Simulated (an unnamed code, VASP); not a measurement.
# Rh: VASP beside the unnamed code

Contents of INCAR:

```
ALGO = Normal
EDIFF = 1E-6
ENCUT = 620
GGA = PS
GGA_COMPAT = F
ISIF = 2
ISMEAR = -1
LASPH = T
LCHARG = F
LREAL = F
LWAVE = F
NBANDS = 24
NELM = 120
PREC = Accurate
SIGMA = 0.05
```

KPOINTS

```
k-points
0
Gamma
  13 13 7
```

File POSCAR:

```
Rh
1.0
    2.7157318845      0.0000000000      0.0000000000
   -1.3578659422      2.3518928018      0.0000000000
    0.0000000000      0.0000000000      4.3994856529
Rh
2
Direct
    0.2533333333      0.6266666667      0.1900000000
    0.7466666667      0.3733333333      0.8100000000
```

Input for the unnamed code:

```yaml
crystal:
  lattice:
    - [2.7157318845, 0.0, 0.0]
    - [-1.3578659422, 2.3518928018, 0.0]
    - [0.0, 0.0, 4.3994856529]
  atoms:
    - { symbol: Rh, position: [0.2533333333, 0.6266666667, 0.19] }
    - { symbol: Rh, position: [0.7466666667, 0.3733333333, 0.81] }
kpoints:
  mp_grid: { grid: [13, 13, 7] }
scf:
  occupations: { method: fermi_dirac, width: 0.05 }
hamiltonian:
  xc: pbesol
  pseudopotentials: { kind: paw }
output:
  forces: true
  stress: true
  eigenvalues: true
  populations: true
```

Change from the starting cell: shortest bond scaled by 0.76, PAW files.

Alike in both runs: task single point; functional PBEsol; k mesh 13 × 13 × 7; occupations fermi-dirac, width 0.05 eV; no spin polarisation.

|  | VASP | unnamed code |
| --- | --- | --- |
| version | VASP 6.6.1 | unnamed code |
| potentials or method | VASP PAW PBE potentials, release 64 (Rh_sv_GW) | PAW with the unnamed code's default frozen-core files, scalar-relativistic |
| plane-wave cutoff (eV) | 620 | 420 |
| valence electrons in the cell | 34 | 34 |

VASP gave:

```
pressure (GPa)                                                : 45.4
traceless stress, the component that is largest in VASP (GPa) : 36.86
rms of the force components (eV/Å)                            : 6.519
```

Problem. What did the unnamed code give for the same quantities?

Solution. Pressure (GPa): 45.5; traceless stress, the component that is largest in VASP (GPa): 36.53; rms of the force components (eV/Å): 6.469.

VASP's potentials were made for PBE, not for PBEsol. Atom by atom the forces differ by 0.050 eV/Å (rms over components). Both programs put the cell under a high pressure, so it lies far from rest at this level. The functional is the same, so the differences come from potentials, cutoffs and numerics.

Time and hardware:

- unnamed code: 10 s of wall time on 1 thread of an Arm Neoverse V2, started by `dft run input.yaml --threads 1 --pin off --max-ram 2048MiB --backend cpu --events-out ev --progress --plain --runs-dir out`.

Each time is that of a single run on a host shared with other jobs, which can slow it. A run may also have computed things that aren't shown. The unnamed code was a development build.
